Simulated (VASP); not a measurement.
Crystal: Mg3Sn2N2.

```
CELL_PARAMETERS angstrom
3.30000 0.00000 0.00000
-1.65000 2.85788 0.00000
0.00000 0.00000 12.92000
ATOMIC_POSITIONS crystal
Mg 0.00000 0.00000 0.00000
Mg 0.66667 0.33333 0.18600
Mg 0.33333 0.66667 0.81400
Sn 0.00000 0.00000 0.39000
Sn 0.00000 0.00000 0.61000
N 0.66667 0.33333 0.91000
N 0.33333 0.66667 0.09000
```

```yaml
Program: VASP 6.6.1
Task: relaxation of cell and atoms
Functional: PBE
Potentials_or_basis: VASP PAW PBE potentials, release 64 (Mg, Sn_d, N)
Cutoff: 600 eV
k_mesh: 6 × 6 × 2
Occupations: gaussian, width 0.2 eV
Spin: no spin polarisation
```

At the start: pressure -3.3 GPa; volume 17.41 Å³/atom.

Q: How do energy, volume and symmetry change on relaxing?

A: Over 9 steps the energy falls by 155.9 meV/atom and the volume is 17.38 Å³/atom (-0.1 %); space group P-3m1 (No. 164, to 0.1 Å) before and after.

Step by step:
| step | energy change (eV) | largest force (eV/Å) | pressure (GPa) | volume (Å³) |
| --- | --- | --- | --- | --- |
| 1 | 0.0000 | 2.2614 | -3.26 | 121.85 |
| 2 | -0.8135 | 1.1522 | 0.74 | 115.68 |
| 3 | -0.9354 | 0.4660 | 3.97 | 112.63 |
| 4 | -1.0512 | 0.3252 | 0.12 | 118.77 |
| 5 | -1.0524 | 0.3123 | -0.28 | 119.51 |
| 6 | -1.0666 | 0.1975 | -0.03 | 119.52 |
| 7 | -1.0736 | 0.1921 | 0.34 | 119.54 |
| 8 | -1.0849 | 0.1208 | 0.10 | 120.36 |
| 9 | -1.0913 | 0.0220 | -0.24 | 121.68 |

Final structure:
```
CELL_PARAMETERS angstrom
3.25944 0.00000 0.00000
-1.62972 2.82276 0.00000
0.00000 0.00000 13.22472
ATOMIC_POSITIONS crystal
Mg 0.00000 0.00000 0.00000
Mg 0.66667 0.33333 0.16411
Mg 0.33333 0.66667 0.83589
Sn 0.00000 0.00000 0.38442
Sn 0.00000 0.00000 0.61558
N 0.66667 0.33333 0.89828
N 0.33333 0.66667 0.10172
```

Caveat: the k points lie up to 0.37 Å⁻¹ apart in the final cell, too coarse for converged energies and pressures of a metal.

Timing: the PBE cell relaxation behind this (7 atoms in its input) needed 3.8 min (wall time) on one MPI rank of Intel Xeon 6975P-C (Granite Rapids). The command was `mpirun -np 1 vasp_std > vasp.out`. The host was shared with other jobs.
